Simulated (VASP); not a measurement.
# Ga4As3P (I-42m) in VASP: a series of runs, part 2 of 2

VASP 6.6.1. The steps go on from the part before.

**3. Single point, PBE (23.63 Å³/atom)**

This run uses another cell than the first one, of 23.63 Å³/atom.

Input file INCAR:

```
SYSTEM = Ga4As3P
ALGO     = Normal         ! electronic algorithm
EDIFF    = 1E-6           ! SCF threshold, eV
ENCUT    = 520            ! plane-wave cutoff, eV
GGA      = PE             ! functional
ISIF     = 2              ! what is computed and relaxed
ISMEAR   = 0              ! smearing method
LASPH    = .True.         ! aspherical terms in the spheres
LCHARG   = .False.        ! write CHGCAR
LREAL    = .False.        ! projectors in reciprocal space
LWAVE    = .False.        ! write WAVECAR
NBANDS   = 46             ! bands
NELM     = 60             ! most SCF steps
PREC     = Accurate       ! precision mode
SIGMA    = 0.01           ! smearing width, eV
```

Input file KPOINTS:

```
k-points
0
Gamma
  6 6 6
  0 0 0
```

Input file POSCAR:

```
Ga4As3P
1.0
   -2.8699837751      2.8699837751      5.7387157523
    2.8699837751     -2.8699837751      5.7387157523
    2.8699837751      2.8699837751     -5.7387157523
P Ga As
1 4 3
Direct
    0.0000000000      0.0000000000      0.0000000000
    0.6338754881      0.6338754881      0.5131786185
    0.8793031304      0.3661245119      0.0000000000
    0.1206968696      0.1206968696      0.4868213815
    0.3661245119      0.8793031304      0.0000000000
    0.2500000000      0.7500000000      0.5000000000
    0.5000000000      0.5000000000      0.0000000000
    0.7500000000      0.2500000000      0.5000000000
```

Potentials or basis: VASP PAW PBE potentials, release 64 (P, Ga_d, As).

Command:

```
cat potpaw_PBE.64/P/POTCAR potpaw_PBE.64/Ga_d/POTCAR potpaw_PBE.64/As/POTCAR > POTCAR
mpirun -np 1 vasp_std > vasp.out
```

OUTCAR:

```text
SYSTEM = Ga4As3P
   EDIFF = 1E-6
   ENCUT = 520
   GGA = PE
   ISIF = 2
   ISMEAR = 0
   LASPH = .True.
   LREAL = .False.
   NELM = 60
   PREC = Accurate

 ion  position               nearest neighbor table
   1  0.000  0.000  0.000-   2 2.43   3 2.43   4 2.43   5 2.43
   2  0.634  0.634  0.513-   1 2.43   6 2.50   8 2.50   7 2.51
   3  0.879  0.366  0.000-   1 2.43   6 2.50   8 2.50   7 2.51
   4  0.121  0.121  0.487-   1 2.43   6 2.50   8 2.50   7 2.51
   5  0.366  0.879  0.000-   1 2.43   8 2.50   6 2.50   7 2.51
   6  0.250  0.750  0.500-   2 2.50   4 2.50   5 2.50   3 2.50
   7  0.500  0.500  0.000-   2 2.51   3 2.51   5 2.51   4 2.51
   8  0.750  0.250  0.500-   2 2.50   3 2.50   4 2.50   5 2.50

  LATTYP: Found a body centered tetragonal cell.
 ALAT       =     5.7399675502
 C/A-ratio  =     1.9995638310

  Lattice vectors:

 A1 = (  -2.8699837751,   2.8699837751,   5.7387157523)
 A2 = (   2.8699837751,  -2.8699837751,   5.7387157523)
 A3 = (   2.8699837751,   2.8699837751,  -5.7387157523)

Analysis of symmetry for initial positions (statically):
[... 186 lines left out ...]
 E-fermi :   3.5327     XC(G=0):  -9.3279

 val. band max:        3.4380692600   @ k =   0.0000   0.0000   0.0000
 cond. band min:       3.7222497244   @ k =   0.0000   0.0000   0.0000
 fundamental gap:      0.2841804644
 Fermi energy:         3.5326715505

 k-point     1 :       0.0000    0.0000    0.0000
  band No.  band energies     occupation
      1     -11.2878      2.00000
      2     -11.2776      2.00000
      3     -11.2744      2.00000
      4     -11.2012      2.00000
      5     -11.2012      2.00000
      6     -11.2012      2.00000
[... 1165 lines left out ...]
     45       7.8135      0.00000
     46       8.4047      0.00000

 [... further k-points ...]
[... 5 lines left out ...]
  --------------------------------------------------------------------------------------
  -------------------------------------------------------------------------------------
  Total       -1.9493866     -1.9493866     -1.9523318      0.0000000      0.0000000      0.0000000
  in kB      -16.5186655    -16.5186655    -16.5436227      0.0000000      0.0000000      0.0000000
  external PRESSURE =     -16.5269846 kB  Pullay stress =       0.0000000 kB

 VOLUME and BASIS-vectors are now :
 -----------------------------------------------------------------------------
  energy-cutoff  :      520.00
  volume of cell :      189.07
      direct lattice vectors                 reciprocal lattice vectors
    -2.869983775  2.869983775  5.738715752     0.000000000  0.174217013  0.087127508
     2.869983775 -2.869983775  5.738715752     0.174217013  0.000000000  0.087127508
     2.869983775  2.869983775 -5.738715752     0.174217013  0.174217013  0.000000000

 POSITION                                       TOTAL-FORCE (eV/Angst)
 -----------------------------------------------------------------------------------
      0.00000      0.00000      0.00000        -0.000000     -0.000000     -0.000000
      1.47281      1.47281      4.33028         0.005574      0.005574      0.003830
     -1.47281      1.47281      7.14716        -0.005574      0.005574     -0.003830
      1.39717      1.39717     -1.40844        -0.005574     -0.005574      0.003830
      1.47281     -1.47281      7.14716         0.005574     -0.005574     -0.003830
      2.86998     -0.00000      2.86936        -0.000000     -0.000000     -0.000000
      0.00000      0.00000      5.73872         0.000000     -0.000000     -0.000000
     -0.00000      2.86998      2.86936         0.000000     -0.000000     -0.000000
 -----------------------------------------------------------------------------------
    total drift:                                0.000010      0.000010     -0.000000

  FREE ENERGIE OF THE ION-ELECTRON SYSTEM (eV)
  ---------------------------------------------------
  free  energy   TOTEN  =       -33.8931313611 eV

  energy  without entropy=      -33.8931313611  energy(sigma->0) =      -33.89313136
```

OSZICAR:

```text
N       E                     dE             d eps       ncg     rms          rms(c)
DAV:   1     0.631014066203E+03    0.63101E+03   -0.32441E+04  2976   0.218E+03
DAV:   2     0.674973580111E+02   -0.56352E+03   -0.54284E+03  2960   0.598E+02
DAV:   3    -0.284090568026E+02   -0.95906E+02   -0.92944E+02  3186   0.170E+02
DAV:   4    -0.344172310556E+02   -0.60082E+01   -0.59667E+01  3470   0.421E+01
DAV:   5    -0.345734909758E+02   -0.15626E+00   -0.15609E+00  3324   0.691E+00    0.617E+00
DAV:   6    -0.339449467959E+02    0.62854E+00   -0.12318E+00  3912   0.111E+01    0.352E+00
DAV:   7    -0.338887131367E+02    0.56234E-01   -0.57746E-01  3190   0.287E+00    0.141E+00
DAV:   8    -0.338925868227E+02   -0.38737E-02   -0.10465E-01  3532   0.307E+00    0.257E-01
DAV:   9    -0.338922437321E+02    0.34309E-03   -0.16219E-02  3646   0.148E+00    0.911E-02
DAV:  10    -0.338928342318E+02   -0.59050E-03   -0.27493E-03  3134   0.324E-01    0.446E-02
DAV:  11    -0.338930632030E+02   -0.22897E-03   -0.41890E-04  3414   0.142E-01    0.283E-02
DAV:  12    -0.338931257223E+02   -0.62519E-04   -0.11977E-04  3574   0.537E-02    0.107E-02
DAV:  13    -0.338931309162E+02   -0.51939E-05   -0.13225E-05  2994   0.141E-02    0.358E-03
DAV:  14    -0.338931313611E+02   -0.44491E-06   -0.83392E-07  2082   0.609E-03
   1 F= -.33893131E+02 E0= -.33893131E+02  d E =-.825385E-43
```

It took 8.4 min on 1 thread of Intel Xeon Platinum 8488C (Sapphire Rapids), shared host; peak memory 0.51 GiB.

What came out:

| Item | Value |
| --- | --- |
| Free energy | -33.8931 eV |
| Pressure | -1.7 GPa |
| Largest force | 0.009 eV/Å |
| Band gap on the k mesh | 0.28 eV |

Forces in eV/Å, atoms in the order of the input:
```
P    0.000  0.000  0.000
Ga   0.006  0.006  0.004
Ga  -0.006  0.006 -0.004
Ga  -0.006 -0.006  0.004
Ga   0.006 -0.006 -0.004
As   0.000  0.000  0.000
As   0.000  0.000  0.000
As   0.000  0.000  0.000
```

**4. Single point, PBE (24.32 Å³/atom)**

This run uses another cell than the first one, of 24.32 Å³/atom.

Input file INCAR:

```
SYSTEM = Ga4As3P
ALGO = Normal
EDIFF = 1E-6
ENCUT = 520
GGA = PE
ISIF = 2
ISMEAR = 0
LASPH = .True.
LCHARG = .False.
LREAL = .False.
LWAVE = .False.
NBANDS = 46
NELM = 80
PREC = Accurate
SIGMA = 0.01
```

KPOINTS is that of step 3.

Edit POSCAR of step 3 so:

```diff
@@ -2,5 +2,5 @@
 1.0
-   -2.8699837751      2.8699837751      5.7387157523
-    2.8699837751     -2.8699837751      5.7387157523
-    2.8699837751      2.8699837751     -5.7387157523
+   -2.8975814659      2.8975814659      5.7938990967
+    2.8975814659     -2.8975814659      5.7938990967
+    2.8975814659      2.8975814659     -5.7938990967
 P Ga As
```

Potentials or basis: VASP PAW PBE potentials, release 64 (P, Ga_d, As).

Command:

```
cat potpaw_PBE.64/P/POTCAR potpaw_PBE.64/Ga_d/POTCAR potpaw_PBE.64/As/POTCAR > POTCAR
mpirun -np 1 vasp_std > vasp.out
```

OUTCAR:

```text
SYSTEM = Ga4As3P
   EDIFF = 1E-6
   ENCUT = 520
   GGA = PE
   ISIF = 2
   ISMEAR = 0
   LASPH = .True.
   LREAL = .False.
   NELM = 80
   PREC = Accurate

 ion  position               nearest neighbor table
   1  0.000  0.000  0.000-   2 2.45   3 2.45   4 2.45   5 2.45
   2  0.634  0.634  0.513-   1 2.45   6 2.53   8 2.53   7 2.54
   3  0.879  0.366  0.000-   1 2.45   6 2.53   8 2.53   7 2.54
   4  0.121  0.121  0.487-   1 2.45   6 2.53   8 2.53   7 2.54
   5  0.366  0.879  0.000-   1 2.45   8 2.53   6 2.53   7 2.54
   6  0.250  0.750  0.500-   2 2.53   5 2.53   3 2.53   4 2.53
   7  0.500  0.500  0.000-   2 2.54   3 2.54   5 2.54   4 2.54
   8  0.750  0.250  0.500-   2 2.53   3 2.53   5 2.53   4 2.53

  LATTYP: Found a body centered tetragonal cell.
 ALAT       =     5.7951629318
 C/A-ratio  =     1.9995638310

  Lattice vectors:

 A1 = (  -2.8975814659,   2.8975814659,   5.7938990967)
 A2 = (   2.8975814659,  -2.8975814659,   5.7938990967)
 A3 = (   2.8975814659,   2.8975814659,  -5.7938990967)

Analysis of symmetry for initial positions (statically):
=====================================================================
 Subroutine PRICEL returns:
 Original cell was already a primitive cell.

 Routine SETGRP: Setting up the symmetry group for a
 body centered tetragonal supercell.

 Subroutine GETGRP returns: Found  8 space group operations
 (whereof  8 operations were pure point group operations)
 out of a pool of 16 trial point group operations.

The static configuration has the point symmetry D_2d.

Analysis of symmetry for dynamics (positions and initial velocities):
=====================================================================
 Subroutine PRICEL returns:
 Original cell was already a primitive cell.

 Routine SETGRP: Setting up the symmetry group for a
 body centered tetragonal supercell.

 Subroutine GETGRP returns: Found  8 space group operations
 (whereof  8 operations were pure point group operations)
 out of a pool of 16 trial point group operations.

The dynamic configuration has the point symmetry D_2d.

 Subroutine INISYM returns: Found  8 space group operations
 (whereof  8 operations are pure point group operations),
 and found     1 'primitive' translations

----------------------------------------------------------------------------------------

                                     Primitive cell

  volume of cell :     194.5818

  direct lattice vectors                    reciprocal lattice vectors
    -2.897581466  2.897581466  5.793899097     0.000000000  0.172557702  0.086297671
     2.897581466 -2.897581466  5.793899097     0.172557702  0.000000000  0.086297671
     2.897581466  2.897581466 -5.793899097     0.172557702  0.172557702  0.000000000

  length of vectors
     7.096564200  7.096564200  7.096564200     0.192933794  0.192933794  0.244033443

  position of ions in fractional coordinates (direct lattice)
     0.000000000  0.000000000  0.000000000
     0.633875488  0.633875488  0.513178618
     0.879303130  0.366124512  0.000000000
     0.120696870  0.120696870  0.486821382
     0.366124512  0.879303130  0.000000000
     0.250000000  0.750000000  0.500000000
     0.500000000  0.500000000  0.000000000
     0.750000000  0.250000000  0.500000000

  ion indices of the primitive-cell ions
   primitive index   ion index
[... 36 lines left out ...]
            Coordinates               Weight
  0.000000  0.000000  0.000000      1.000000
  0.166667 -0.000000  0.000000      8.000000
  0.333333 -0.000000  0.000000      8.000000
  0.500000  0.000000  0.000000      4.000000
  0.166667  0.166667  0.000000      8.000000
  0.333333  0.166667  0.000000     16.000000
[... 16 lines left out ...]
 -0.333333 -0.333333  0.166667      8.000000
 -0.166667 -0.333333  0.166667      8.000000
 [... further k-points ...]
   k-points           NKPTS =     30   k-points in BZ     NKDIM =     30   number of bands    NBANDS=     46
   number of dos      NEDOS =    301   number of ions     NIONS =      8
   total plane-waves  NPLWV = 157464
   dimension x,y,z NGX =    54 NGY =   54 NGZ =   54
   dimension x,y,z NGXF=   108 NGYF=  108 NGZF=  108
   ions per type =               1   4   3
   NGX,Y,Z   is equivalent  to a cutoff of  12.65, 12.65, 12.65 a.u.
   NGXF,Y,Z  is equivalent  to a cutoff of  25.30, 25.30, 25.30 a.u.
 SYSTEM =  Ga4As3P
   PREC   = accura    normal or accurate (medium, high low for compatibility)
   ISTART =      0    job   : 0-new  1-cont  2-samecut
   ICHARG =      2    charge: 1-file 2-atom 10-const
   ISPIN  =      1    spin polarized calculation?
   LNONCOLLINEAR =      F non collinear calculations
   LSORBIT =      F    spin-orbit coupling
   LASPH  =      T    aspherical Exc in radial PAW
   ENCUT  =  520.0 eV  38.22 Ry    6.18 a.u.  13.19 13.19 13.19*2*pi/ulx,y,z
   NELM   =     80;   NELMIN=  2; NELMDL= -5     # of ELM steps
   EDIFF  = 0.1E-05   stopping-criterion for ELM
   LREAL  =      F    real-space projection
   EDIFFG = 0.1E-04   stopping-criterion for IOM
   NSW    =      0    number of steps for IOM
   IBRION =     -1    ionic relax: 0-MD 1-quasi-New 2-CG
   NFREE  =      0    steps in history (QN), initial steepest desc. (CG)
   ISIF   =      2    stress and relaxation
   ISYM   =      2    0-nonsym 1-usesym 2-fastsym
   POTIM  = 0.5000    time-step for ionic-motion
   TEBEG  =    0.0;   TEEND  =   0.0 temperature during run
   PSTRESS=    0.0 pullay stress
   NELECT =      72.0000    total number of electrons
   NUPDOWN=      -1.0000    fix difference up-down
   EMIN   =  10.00;   EMAX   =-10.00  energy-range for DOS
   EFERMI =   0.00;   METHOD = LEGACY
   ISMEAR =     0;   SIGMA  =   0.01  broadening in eV -4-tet -1-fermi 0-gaus
   EFERMI_NEDOS =   21; number of points for ismear=-14 and -15
   IALGO  =     38    algorithm
   IMIX   =      4    mixing-type and parameters
     AMIX     =   0.40;   BMIX     =  1.00
     AMIX_MAG =   1.60;   BMIX_MAG =  1.00
  volume/ion in A,a.u.               =      24.32       164.14
  Fermi-wavevector in a.u.,A,eV,Ry     =   1.175308  2.221010 18.794384  1.381348
  Thomas-Fermi vector in A             =   2.311691
   LORBIT       =      0    0 simple, 1 ext, 2 COOP (PROOUT), +10 PAW based schemes
   GGA     = PE    functional components
   LHFCALC =     F    Hartree Fock is set to
   AEXX    =    0.0000 exact exchange contribution
   IVDW    =     0    specifies the selected vdW correction
   LEPSILON=     F    determine dielectric tensor
   LRPA    =     F    only Hartree local field effects (RPA)
 non-spin polarized calculation
 Gauss-broadening in eV      SIGMA  =   0.01
  energy-cutoff  :      520.00
  volume of cell :      194.58
 maximum number of plane-waves:      5293
 NGX is ok and might be reduce to    54
   NGX = 27   NGY = 27   NGZ = 27

 number of electron      71.9999991 magnetization

 Free energy of the ion-electron system (eV)
  ---------------------------------------------------
  ext. energy  EPLUGINS =         0.00000000
  ---------------------------------------------------
  free energy    TOTEN  =       -33.80959603 eV

  energy without entropy =      -33.80959603  energy(sigma->0) =      -33.80959603

 E-fermi :   3.2273     XC(G=0):  -9.2019

 val. band max:        3.1883815600   @ k =   0.0000   0.0000   0.0000
 cond. band min:       3.2649094943   @ k =   0.0000   0.0000   0.0000
 fundamental gap:      0.0765279343
 Fermi energy:         3.2273423839

 k-point     1 :       0.0000    0.0000    0.0000
  band No.  band energies     occupation
      1     -11.4933      2.00000
      2     -11.4841      2.00000
      3     -11.4807      2.00000
      4     -11.4154      2.00000
      5     -11.4154      2.00000
      6     -11.4154      2.00000
[... 1165 lines left out ...]
     45       7.5292      0.00000
     46       8.0915      0.00000

 [... further k-points ...]
[... 5 lines left out ...]
  --------------------------------------------------------------------------------------
  -------------------------------------------------------------------------------------
  Total       -3.8506873     -3.8506873     -3.8515277      0.0000000      0.0000000      0.0000000
  in kB      -31.7063762    -31.7063762    -31.7132956      0.0000000      0.0000000      0.0000000
  external PRESSURE =     -31.7086827 kB  Pullay stress =       0.0000000 kB

 VOLUME and BASIS-vectors are now :
 -----------------------------------------------------------------------------
  energy-cutoff  :      520.00
  volume of cell :      194.58
      direct lattice vectors                 reciprocal lattice vectors
    -2.897581466  2.897581466  5.793899097     0.000000000  0.172557702  0.086297671
     2.897581466 -2.897581466  5.793899097     0.172557702  0.000000000  0.086297671
     2.897581466  2.897581466 -5.793899097     0.172557702  0.172557702  0.000000000

 POSITION                                       TOTAL-FORCE (eV/Angst)
 -----------------------------------------------------------------------------------
      0.00000      0.00000      0.00000        -0.000000     -0.000000     -0.000000
      1.48698      1.48698      4.37192         0.004161      0.004161      0.000139
     -1.48698      1.48698      7.21588        -0.004161      0.004161     -0.000139
      1.41060      1.41060     -1.42198        -0.004161     -0.004161      0.000139
      1.48698     -1.48698      7.21588         0.004161     -0.004161     -0.000139
      2.89758      0.00000      2.89695        -0.000000     -0.000000     -0.000000
      0.00000      0.00000      5.79390        -0.000000      0.000000     -0.000000
      0.00000      2.89758      2.89695        -0.000000     -0.000000     -0.000000
 -----------------------------------------------------------------------------------
    total drift:                                0.000014      0.000014      0.000002

  FREE ENERGIE OF THE ION-ELECTRON SYSTEM (eV)
  ---------------------------------------------------
  free  energy   TOTEN  =       -33.8095960255 eV

  energy  without entropy=      -33.8095960255  energy(sigma->0) =      -33.80959603
```

Wall time 6.7 min (1 thread of Intel Xeon Platinum 8488C (Sapphire Rapids), shared host); peak memory 0.54 GiB.

Results:

| Quantity | Value |
| --- | --- |
| Free energy | -33.8096 eV |
| Pressure | -3.2 GPa |
| Largest force | 0.006 eV/Å |
| Band gap on the k mesh | 0.08 eV |

Forces in eV/Å, atoms in the order of the input:
```
P    0.000  0.000  0.000
Ga   0.004  0.004  0.000
Ga  -0.004  0.004  0.000
Ga  -0.004 -0.004  0.000
Ga   0.004 -0.004  0.000
As   0.000  0.000  0.000
As   0.000  0.000  0.000
As   0.000  0.000  0.000
```

Levels at points of the mesh, in eV from the valence-band top:
```tsv
k point	band 34	band 35	band 36	band 37	band 38	band 39
(0.00, 0.00, 0.00)	0.00	0.00	0.00	0.08	1.67	1.71
(0.50, 0.00, 0.00)	-1.93	-1.24	-1.01	2.76	2.83	3.14
(0.50, 0.50, 0.00)	-0.93	-0.91	-0.85	0.87	0.88	2.49
(0.50, 0.50, 0.50)	-1.56	-1.34	-1.34	1.56	1.73	1.73
```

Caveat: the cell stands under tension.

**5. Summary**

| cell | gap on the mesh (eV) | pressure (GPa) | largest force (eV/Å) |
| --- | --- | --- | --- |
| a = 6.960 Å, angles 131.8, 131.8, 70.5°, 8 atoms | 0.50 | 0.1 | 0.01 |
| a = 7.029 Å, angles 131.8, 131.8, 70.5°, 8 atoms | 0.28 | -1.7 | 0.01 |
| a = 7.097 Å, angles 131.8, 131.8, 70.5°, 8 atoms | 0.08 | -3.2 | 0.01 |

Alike in all rows: task single point; level PBE; potentials or basis VASP PAW PBE potentials, release 64 (P, Ga_d, As); no spin polarisation; k mesh 6 × 6 × 6; cutoff (eV) 520; smearing gaussian 0.01 eV.

Caveats: the cell stands under tension (at least some runs).

Absolute energies hang on the potentials; compare differences alone.
